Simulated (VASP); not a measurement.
Set up this calculation in VASP 6.6.1, as the native input.

```
Task                   : single point
Functional             : PBE
Dispersion             : D4
Potentials or basis    : VASP PAW PBE potentials, release 64 (Ni, Mo_sv, Pd, Ir, W_sv)
Cutoff                 : 520 eV
k mesh                 : 4 × 4 × 3
Occupations            : fermi-dirac, width 0.05 eV
Spin                   : collinear spin, ferromagnetic start
Starting moments       : [1.0, 1.0, 0.0, 0.6, 0.0] μB
Dipole correction      : no
Further INCAR settings : ALGO = Normal; EDIFF = 1e-06; NBANDS = 40
```

The structure of NiMoIrPdW lies in POSCAR:

```
NiMoIrPdW
1.0
    4.1178312413      0.0000000000      0.0000000000
   -2.0589156206      3.5661464634      0.0000000000
    0.0000000000      0.0000000000      5.3062903591
Ni Mo Pd Ir W
1 1 1 1 1
Direct
    0.0000000000      0.0000000000     -0.0047352459
    0.6666666667      0.3333333333      0.4829697070
    0.3333333333      0.6666666667      0.7472428166
    0.3333333333      0.6666666667      0.2562044749
    0.6666666667      0.3333333333      1.0027582474
```

One way to write it, as run:

INCAR

```
SYSTEM = NiMoIrPdW
PREC     = Accurate       ! precision mode
ENCUT    = 520            ! plane-wave cutoff, eV
EDIFF    = 1E-6           ! SCF threshold, eV
ISMEAR   = -1             ! smearing method
SIGMA    = 0.05           ! smearing width, eV
LREAL    = .FALSE.        ! projectors in reciprocal space
LASPH    = .TRUE.         ! aspherical terms in the spheres
NELM     = 150            ! most SCF steps
ALGO     = Normal         ! electronic algorithm
ISIF     = 2              ! what is computed and relaxed
LWAVE    = .FALSE.        ! write WAVECAR
LCHARG   = .FALSE.        ! write CHGCAR
ISPIN    = 2              ! spin polarisation
MAGMOM   = 1 1 0 0.6 0    ! initial moments
LORBIT   = 11             ! projections on sites
LMAXMIX  = 4              ! l up to which the mixer works
GGA      = PE             ! functional
IVDW     = 13             ! dispersion correction
NBANDS   = 40             ! bands
```

KPOINTS

```
regular mesh
0
G
  4 4 3
  0 0 0
```

Potentials or basis: VASP PAW PBE potentials, release 64 (Ni, Mo_sv, Pd, Ir, W_sv).

Run with:

```console
$ cat potpaw_PBE.64/Ni/POTCAR potpaw_PBE.64/Mo_sv/POTCAR potpaw_PBE.64/Pd/POTCAR potpaw_PBE.64/Ir/POTCAR potpaw_PBE.64/W_sv/POTCAR > POTCAR
$ mpirun -np 1 vasp_std > vasp.out
```

It gave:

```json
{
  "Pressure": "0.2 GPa",
  "Largest force": "0.026 eV/Å",
  "Net moment": "0.00 μB per cell",
  "Valence electrons inside the program's atomic spheres": "Ni 9.48; Mo 12.38; Pd 9.73; Ir 8.44; W 12.13",
  "Dispersion energy per atom": "-0.613 eV"
}
```

Caveat: the k points lie up to 0.44 Å⁻¹ apart; the moments typed at the start vanished in this run.

Run time: 48 s on 1 thread of Intel(R) Xeon(R) Platinum 8488C (Sapphire Rapids), on a shared host, peak memory 0.26 GiB.
